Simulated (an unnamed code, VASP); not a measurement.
# One calculation of Al5H, two programs

INCAR

```
SYSTEM = Al5H
PREC = Accurate ; ENCUT = 600
EDIFF = 1E-6 ; ISMEAR = 0
SIGMA = 0.1 ; LREAL = .FALSE.
LASPH = .TRUE. ; NELM = 100
ALGO = Normal ; ISIF = 3
LWAVE = .FALSE. ; LCHARG = .FALSE.
GGA = PE ; IBRION = 2
NSW = 90 ; EDIFFG = -0.04
```

Contents of KPOINTS:

```
Automatic mesh
0
G
  6 6 4
  0 0 0
```

File POSCAR:

```
Al5H
1.0
    5.0441601800      0.0000000000      0.0000000000
   -2.5220800900      4.3683708500      0.0000000000
    0.0000000000      0.0000000000      4.0269099200
Al H
5 1
Direct
    0.0000000000      0.5000000000      0.5000000000
    0.3333333300      0.6666666700      0.0000000000
    0.6666666700      0.3333333300      0.0000000000
    0.5000000000      0.0000000000      0.5000000000
    0.5000000000      0.5000000000      0.5000000000
    0.0000000000      0.0000000000      0.0000000000
```

Input for the unnamed code:

```yaml
crystal:
  lattice:
    - [5.04416018, 0.0, 0.0]
    - [-2.52208009, 4.36837085, 0.0]
    - [0.0, 0.0, 4.02690992]
  atoms:
    - { symbol: Al, position: [0.0, 0.5, 0.5] }
    - { symbol: Al, position: [0.33333333, 0.66666667, 0.0] }
    - { symbol: Al, position: [0.66666667, 0.33333333, 0.0] }
    - { symbol: Al, position: [0.5, 0.0, 0.5] }
    - { symbol: Al, position: [0.5, 0.5, 0.5] }
    - { symbol: H, position: [0.0, 0.0, 0.0] }
basis:
  ecutwfc: 420
kpoints:
  mp_grid: { grid: [6, 6, 4] }
hamiltonian:
  xc: pbe
scf:
  occupations: { method: gaussian, width: 0.1 }
  lower_state_search: "off"
output:
  forces: true
  stress: true
  eigenvalues: true
relax:
  adjacent_minimum: "off"
  f_tol: 0.04
  max_steps: 70
  cell: { stress_tol: 0.4 }
```

Change from the starting cell: species swapped into the CeFe5 type (P6/mmm, No. 191).

Alike in both runs: task relaxation of cell and atoms; functional PBE; k mesh 6 × 6 × 4; occupations gaussian, width 0.1 eV; no spin polarisation.

|  | VASP | unnamed code |
| --- | --- | --- |
| version | VASP 6.6.1 | unnamed code |
| potentials or method | VASP PAW PBE potentials, release 64 (Al, H), cutoff 600 eV | scalar-relativistic, plane waves, PAW |
| valence electrons in the cell | 16 | 16 |

The unnamed code gave:

* gap on the k mesh at the Fermi level, each at its own relaxed structure (eV): none
* relaxed volume (Å³/atom): 18.44
* relaxed cell length with the largest relative difference (Å): 4.624

Question: What did VASP give for the same quantities?

Answer: gap on the k mesh at the Fermi level, each at its own relaxed structure (eV): none; relaxed volume (Å³/atom): 18.41; relaxed cell length with the largest relative difference (Å): 4.612.

A gap of «none» marks a metal or a gap that the smearing closes.

The k mesh is coarse, so the values compare programs but aren't converged. Noted on VASP's run: the volume moved by over 15 %.

Run times:

|  | unnamed code | VASP |
| --- | --- | --- |
| wall time | 21 s | not given |
| run on | 1 thread | 1 core |
| processor | Arm Neoverse V1 | Intel Xeon 6975P-C (Granite Rapids) |
| launch command | `dft run input.yaml --threads 1 --pin off --max-ram 2560MiB --backend cpu --events-out ev --progress --plain --runs-dir out` | `mpirun -np 1 vasp_std > vasp.out` |

Each time is that of a single run on a host shared with other jobs, which can slow it. The unnamed code's time covers its whole relaxation, of 10 steps. The unnamed code was a development build. These times show the scale of the cost.
